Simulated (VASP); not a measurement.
# CsPbCl3 (Pmmm) in VASP: further runs

The runs below take CsPbCl3 through single point, with PBE.

Everything below comes from runs of VASP 6.6.1. Logs are shortened: lines on timing, memory, paths and dates and some standing lists are left out, and cuts for length are marked.

## (1) The cell of the first run

The structure is orthorhombic, space group Pmmm (No. 47). The conventional cell has a = 5.269 Å, b = 5.605 Å, c = 5.941 Å, α = 90.00°, β = 90.00°, γ = 90.00°. Cs (site symmetry mmm) has 12 Cl at 3.85 to 4.08 Å and 8 Pb at 4.86 Å and 2 Cs at 5.27 Å within 5.3 Å. Pb (site symmetry mmm) has 6 Cl at 2.63 to 2.97 Å within 3.5 Å. Within 3.5 Å of Cl (site symmetry mmm) lie 2 Pb at 2.63 Å. Within 4.1 Å of Cl (site symmetry mmm) lie 2 Pb at 2.97 Å and 4 Cs at 3.85 Å and 8 Cl at 3.97 to 4.08 Å. Cl (site symmetry mmm) has 2 Pb at 2.80 Å and 8 Cl at 3.85 to 4.08 Å and 4 Cs at 3.97 Å within 4.1 Å.

## (2) Single point, PBE (strain -0.0600 x Voigt [1, -1, 0, 0, 0, 0])

Contents of INCAR:

```
PREC = Accurate
ENCUT = 520
EDIFF = 1E-7
ISMEAR = 0
SIGMA = 0.05
LREAL = False
LASPH = True
NELM = 80
ALGO = Normal
ISIF = 2
LWAVE = False
LCHARG = False
GGA = PE
NBANDS = 30
```

Contents of KPOINTS:

```
regular mesh
0
Gamma
  6 6 6
```

Contents of POSCAR:

```
CsPbCl3
1.0
    5.2687000000      0.0000000000      0.0000000000
    0.0000000000      5.9413000000      0.0000000000
    0.0000000000      0.0000000000      5.6050000000
Cs Pb Cl
1 1 3
Direct
    0.0000000000      0.0000000000      0.0000000000
    0.5000000000      0.5000000000      0.5000000000
    0.0000000000      0.5000000000      0.5000000000
    0.5000000000      0.0000000000      0.5000000000
    0.5000000000      0.5000000000      0.0000000000
```

Potentials or basis: VASP PAW PBE potentials, release 64 (Cs_sv, Pb_d, Cl).

The run is started by

```bash
> cat potpaw_PBE.64/Cs_sv/POTCAR potpaw_PBE.64/Pb_d/POTCAR potpaw_PBE.64/Cl/POTCAR > POTCAR
> mpirun -np 1 vasp_std > vasp.out
```

OUTCAR:

```text
PREC = Accurate
   ENCUT = 520
   EDIFF = 1E-7
   ISMEAR = 0
   LREAL = False
   LASPH = True
   NELM = 80
   ISIF = 2
   GGA = PE

 ion  position               nearest neighbor table
   1  0.000  0.000  0.000-
   2  0.500  0.500  0.500-   3 2.63   3 2.63   5 2.80   5 2.80   4 2.97   4 2.97
   3  0.000  0.500  0.500-   2 2.63   2 2.63
   4  0.500  0.000  0.500-   2 2.97   2 2.97
   5  0.500  0.500  0.000-   2 2.80   2 2.80

  LATTYP: Found a simple orthorhombic cell.
 ALAT       =     5.2687000000
 B/A-ratio  =     1.0638297872
 C/A-ratio  =     1.1276595745

  Lattice vectors:

 A1 = (  -5.2687000000,   0.0000000000,   0.0000000000)
 A2 = (   0.0000000000,   0.0000000000,   5.6050000000)
 A3 = (   0.0000000000,   5.9413000000,   0.0000000000)

Analysis of symmetry for initial positions (statically):
=====================================================================
 Subroutine PRICEL returns:
 Original cell was already a primitive cell.

 Routine SETGRP: Setting up the symmetry group for a
 simple orthorhombic supercell.

 Subroutine GETGRP returns: Found  8 space group operations
 (whereof  8 operations were pure point group operations)
 out of a pool of  8 trial point group operations.

The static configuration has the point symmetry D_2h.

Analysis of symmetry for dynamics (positions and initial velocities):
=====================================================================
 Subroutine PRICEL returns:
 Original cell was already a primitive cell.

 Routine SETGRP: Setting up the symmetry group for a
 simple orthorhombic supercell.

 Subroutine GETGRP returns: Found  8 space group operations
 (whereof  8 operations were pure point group operations)
 out of a pool of  8 trial point group operations.

The dynamic configuration has the point symmetry D_2h.

 Subroutine INISYM returns: Found  8 space group operations
 (whereof  8 operations are pure point group operations),
 and found     1 'primitive' translations

----------------------------------------------------------------------------------------

                                     Primitive cell

  volume of cell :     175.4529

  direct lattice vectors                    reciprocal lattice vectors
     5.268700000  0.000000000  0.000000000     0.189800140  0.000000000  0.000000000
     0.000000000  5.941300000  0.000000000     0.000000000  0.168313332  0.000000000
     0.000000000  0.000000000  5.605000000     0.000000000  0.000000000  0.178412132

[... 90 lines left out ...]
   LREAL  =      F    real-space projection
   EDIFFG = 0.1E-05   stopping-criterion for IOM
   NSW    =      0    number of steps for IOM
   IBRION =     -1    ionic relax: 0-MD 1-quasi-New 2-CG
   NFREE  =      0    steps in history (QN), initial steepest desc. (CG)
   ISIF   =      2    stress and relaxation
   ISYM   =      2    0-nonsym 1-usesym 2-fastsym
   POTIM  = 0.5000    time-step for ionic-motion
   TEBEG  =    0.0;   TEEND  =   0.0 temperature during run
   PSTRESS=    0.0 pullay stress
   NELECT =      44.0000    total number of electrons
   NUPDOWN=      -1.0000    fix difference up-down
   EMIN   =  10.00;   EMAX   =-10.00  energy-range for DOS
   EFERMI =   0.00;   METHOD = LEGACY
   ISMEAR =     0;   SIGMA  =   0.05  broadening in eV -4-tet -1-fermi 0-gaus
   EFERMI_NEDOS =   21; number of points for ismear=-14 and -15
   IALGO  =     38    algorithm
   IMIX   =      4    mixing-type and parameters
     AMIX     =   0.40;   BMIX     =  1.00
     AMIX_MAG =   1.60;   BMIX_MAG =  1.00
  volume/ion in A,a.u.               =      35.09       236.80
  Fermi-wavevector in a.u.,A,eV,Ry     =   1.032378  1.950912 14.501157  1.065805
  Thomas-Fermi vector in A             =   2.166573
   LORBIT       =      0    0 simple, 1 ext, 2 COOP (PROOUT), +10 PAW based schemes
   GGA     = PE    functional components
   LHFCALC =     F    Hartree Fock is set to
   AEXX    =    0.0000 exact exchange contribution
   IVDW    =     0    specifies the selected vdW correction
   LEPSILON=     F    determine dielectric tensor
   LRPA    =     F    only Hartree local field effects (RPA)
 non-spin polarized calculation
 Gauss-broadening in eV      SIGMA  =   0.05
  energy-cutoff  :      520.00
  volume of cell :      175.45
 maximum number of plane-waves:      4752
 NGX is ok and might be reduce to    40

 number of electron      43.9999989 magnetization

 Free energy of the ion-electron system (eV)
  ---------------------------------------------------
  ext. energy  EPLUGINS =         0.00000000
  ---------------------------------------------------
  free energy    TOTEN  =       -17.26431929 eV

  energy without entropy =      -17.26431929  energy(sigma->0) =      -17.26431929

 E-fermi :   2.2250     XC(G=0):  -7.8310

 val. band max:        2.0241753567   @ k =   0.5000   0.5000   0.5000
 cond. band min:       3.3784604426   @ k =   0.5000   0.5000   0.5000
 fundamental gap:      1.3542850860
 Fermi energy:         2.2249862966

 k-point     1 :       0.0000    0.0000    0.0000
  band No.  band energies     occupation
      1     -19.5374      2.00000
      2     -15.1767      2.00000
      3     -14.9157      2.00000
      4     -14.7393      2.00000
      5     -14.7271      2.00000
      6     -14.7058      2.00000
[... 781 lines left out ...]
     29       7.7391      0.00000
     30       8.2910      0.00000

 [... further k-points ...]

------------------------ aborting loop because EDIFF is reached ----------------------------------------

  FORCE on cell =-STRESS in cart. coord.  units (eV):
  Direction    XX          YY          ZZ          XY          YZ          ZX
  --------------------------------------------------------------------------------------
  -------------------------------------------------------------------------------------
  Total        6.9897769     -0.7452435      1.9672501      0.0000000      0.0000000     -0.0000000
  in kB       63.8283072     -6.8053150     17.9642704      0.0000000      0.0000000     -0.0000000
  external PRESSURE =      24.9957542 kB  Pullay stress =       0.0000000 kB

 VOLUME and BASIS-vectors are now :
 -----------------------------------------------------------------------------
  energy-cutoff  :      520.00
  volume of cell :      175.45
      direct lattice vectors                 reciprocal lattice vectors
     5.268700000  0.000000000  0.000000000     0.189800140  0.000000000  0.000000000
     0.000000000  5.941300000  0.000000000     0.000000000  0.168313332  0.000000000
     0.000000000  0.000000000  5.605000000     0.000000000  0.000000000  0.178412132

 POSITION                                       TOTAL-FORCE (eV/Angst)
 -----------------------------------------------------------------------------------
      0.00000      0.00000      0.00000         0.000000      0.000000      0.000000
      2.63435      2.97065      2.80250         0.000000      0.000000      0.000000
      0.00000      2.97065      2.80250         0.000000      0.000000      0.000000
      2.63435      0.00000      2.80250         0.000000      0.000000      0.000000
      2.63435      2.97065      0.00000         0.000000      0.000000      0.000000
 -----------------------------------------------------------------------------------
    total drift:                                0.000000      0.000000     -0.000000

  FREE ENERGIE OF THE ION-ELECTRON SYSTEM (eV)
  ---------------------------------------------------
  free  energy   TOTEN  =       -17.2643192865 eV

  energy  without entropy=      -17.2643192865  energy(sigma->0) =      -17.26431929
```

Run time: 2.2 min. Hardware: 1 thread of Intel Xeon 6975P-C (Granite Rapids), shared host; peak memory 0.47 GiB.

Results:

* Free energy: -17.2643 eV
* Pressure: 2.5 GPa
* Band gap on the k mesh: 1.35 eV

Levels at points of the mesh, in eV from the valence-band top:
```
           k point  band 19  band 20  band 21  band 22  band 23  band 24  band 25  band 26
(0.00, 0.00, 0.00)    -2.77    -2.73    -2.67    -2.65     3.14     3.96     4.23     4.79
(0.50, 0.00, 0.00)    -2.91    -2.83    -2.80    -1.34     3.24     4.27     4.67     5.04
(0.00, 0.50, 0.00)    -2.82    -2.77    -2.73    -2.20     2.66     4.34     4.69     5.20
(0.50, 0.50, 0.00)    -2.92    -2.91    -2.46    -0.80     1.93     2.89     4.73     5.12
(0.00, 0.00, 0.50)    -2.89    -2.89    -2.75    -1.87     2.89     4.45     4.45     5.00
(0.50, 0.00, 0.50)    -2.84    -2.83    -2.40    -0.52     2.16     2.74     3.83     5.23
(0.00, 0.50, 0.50)    -2.91    -2.84    -2.47    -1.30     2.17     2.55     5.13     5.30
(0.50, 0.50, 0.50)    -2.44    -2.42    -2.39     0.00     1.35     1.73     2.27     4.86
```

Caveat: the cell differs from its parent crystal (strain -0.0600 x Voigt [1, -1, 0, 0, 0, 0]); the stress differs along the axes, from -1 to 6 GPa; spin-orbit coupling is left out, which moves the levels of the heavy elements. A k mesh can miss the band edges.

## (3) Single point, PBE (strain +0.0450 x Voigt [1, -1, 0, 0, 0, 0])

Contents of INCAR:

```
SYSTEM = CsPbCl3
PREC = Accurate
ENCUT = 520
EDIFF = 1E-6
ISMEAR = 0
SIGMA = 0.05
LREAL = .FALSE.
LASPH = .TRUE.
NELM = 60
ALGO = Normal
ISIF = 2
LWAVE = .FALSE.
LCHARG = .FALSE.
GGA = PE
NBANDS = 30
```

Contents of KPOINTS:

```
regular mesh
0
G
  6 6 6
  0 0 0
```

Changes to POSCAR since step 2:

```diff
@@ -2,4 +2,4 @@
 1.0
-    5.2687000000      0.0000000000      0.0000000000
-    0.0000000000      5.9413000000      0.0000000000
+    5.8572250000      0.0000000000      0.0000000000
+    0.0000000000      5.3527750000      0.0000000000
     0.0000000000      0.0000000000      5.6050000000
```

Potentials or basis: VASP PAW PBE potentials, release 64 (Cs_sv, Pb_d, Cl).

The run is started by

```bash
> cat potpaw_PBE.64/Cs_sv/POTCAR potpaw_PBE.64/Pb_d/POTCAR potpaw_PBE.64/Cl/POTCAR > POTCAR
> mpirun -np 1 vasp_std > vasp.out
```

It took 1.9 min on 1 thread of Intel Xeon 6975P-C (Granite Rapids), shared host; peak memory 0.47 GiB.

Results (log left out):

```
Free energy            : -17.3696 eV
Pressure               : 2.2 GPa
Band gap on the k mesh : 1.53 eV
```

Stress tensor (GPa, compression positive):
```
-0.23  0.00  0.00
 0.00  4.94  0.00
 0.00  0.00  1.76
```

Levels at points of the mesh, in eV from the valence-band top:
| k point | band 20 | band 21 | band 22 | band 23 | band 24 | band 25 |
| --- | --- | --- | --- | --- | --- | --- |
| (0.00, 0.00, 0.00) | -2.65 | -2.61 | -2.60 | 3.23 | 4.07 | 4.28 |
| (0.50, 0.00, 0.00) | -2.73 | -2.70 | -2.05 | 2.77 | 4.46 | 4.84 |
| (0.00, 0.50, 0.00) | -2.76 | -2.72 | -1.42 | 3.20 | 4.58 | 4.71 |
| (0.50, 0.50, 0.00) | -2.85 | -2.36 | -0.81 | 2.10 | 2.82 | 4.82 |
| (0.00, 0.00, 0.50) | -2.80 | -2.69 | -1.79 | 2.95 | 4.55 | 4.69 |
| (0.50, 0.00, 0.50) | -2.80 | -2.37 | -1.16 | 2.28 | 2.58 | 5.23 |
| (0.00, 0.50, 0.50) | -2.80 | -2.32 | -0.58 | 2.28 | 2.70 | 4.13 |
| (0.50, 0.50, 0.50) | -2.33 | -2.31 | 0.00 | 1.53 | 1.83 | 2.21 |

Caveat: the cell differs from its parent crystal (strain +0.0450 x Voigt [1, -1, 0, 0, 0, 0]); the stress differs along the axes, from -0 to 5 GPa; spin-orbit coupling is left out, which moves the levels of the heavy elements. A k mesh can miss the band edges.

## (4) Single point, PBE (strain +0.0525 x Voigt [1, -1, 0, 0, 0, 0])

Contents of INCAR:

```
ALGO = Normal
EDIFF = 1E-6
ENCUT = 520
GGA = PE
ISIF = 2
ISMEAR = 0
LASPH = True
LCHARG = True
LELF = True
LREAL = False
LVHAR = True
LWAVE = False
NBANDS = 30
NELM = 60
PREC = Accurate
SIGMA = 0.05
```

Contents of KPOINTS:

```
k-points
0
Gamma
  6 6 6
```

Changes to POSCAR since step 3:

```diff
@@ -2,4 +2,4 @@
 1.0
-    5.8572250000      0.0000000000      0.0000000000
-    0.0000000000      5.3527750000      0.0000000000
+    5.8992625000      0.0000000000      0.0000000000
+    0.0000000000      5.3107375000      0.0000000000
     0.0000000000      0.0000000000      5.6050000000
```

The run is started by

```bash
> cat potpaw_PBE.64/Cs_sv/POTCAR potpaw_PBE.64/Pb_d/POTCAR potpaw_PBE.64/Cl/POTCAR > POTCAR
> mpirun -np 1 vasp_std > vasp.out
```

Wall time 1.9 min (1 thread of Intel Xeon 6975P-C (Granite Rapids), shared host); peak memory 0.47 GiB.

It converged, with:

| Item | Value |
| --- | --- |
| Free energy | -17.3211 eV |
| Pressure | 2.3 GPa |
| Band gap on the k mesh | 1.44 eV |

Stress tensor (GPa, compression positive):
```
-0.47  0.00  0.00
 0.00  5.63  0.00
 0.00  0.00  1.78
```

Levels at points of the mesh, in eV from the valence-band top:
```tsv
k point	band 20	band 21	band 22	band 23	band 24	band 25
(0.00, 0.00, 0.00)	-2.68	-2.64	-2.62	3.18	4.02	4.26
(0.50, 0.00, 0.00)	-2.74	-2.71	-2.12	2.72	4.40	4.77
(0.00, 0.50, 0.00)	-2.79	-2.75	-1.38	3.22	4.43	4.69
(0.50, 0.50, 0.00)	-2.88	-2.41	-0.80	2.02	2.86	4.78
(0.00, 0.00, 0.50)	-2.85	-2.72	-1.83	2.93	4.50	4.57
(0.50, 0.00, 0.50)	-2.82	-2.42	-1.23	2.22	2.57	5.18
(0.00, 0.50, 0.50)	-2.81	-2.36	-0.55	2.22	2.72	3.98
(0.50, 0.50, 0.50)	-2.37	-2.35	0.00	1.44	1.78	2.25
```

Caveat: the cell differs from its parent crystal (strain +0.0525 x Voigt [1, -1, 0, 0, 0, 0]); the stress differs along the axes, from -0 to 6 GPa; spin-orbit coupling is left out, which moves the levels of the heavy elements.

## (5) The runs side by side

| cell | gap on the mesh (eV) | pressure (GPa) |
| --- | --- | --- |
| a = 5.269, b = 5.941, c = 5.605 Å, 5 atoms | 1.35 | 2.5 |
| a = 5.857, b = 5.353, c = 5.605 Å, 5 atoms | 1.53 | 2.2 |
| a = 5.899, b = 5.311, c = 5.605 Å, 5 atoms | 1.44 | 2.3 |

Alike in all rows: task single point; level PBE; potentials or basis VASP PAW PBE potentials, release 64 (Cs_sv, Pb_d, Cl); no spin polarisation; k mesh 6 × 6 × 6; cutoff (eV) 520; smearing gaussian 0.05 eV.

Caveats: spin-orbit coupling is left out, which moves the levels of the heavy elements; the stress differs along the axes, from -1 to 6 GPa (at least some runs); the stress differs along the axes, from -0 to 5 GPa (at least some runs); the stress differs along the axes, from -0 to 6 GPa (at least some runs).

Total energies depend on the potentials used, so only differences within one code and one set of settings carry meaning.
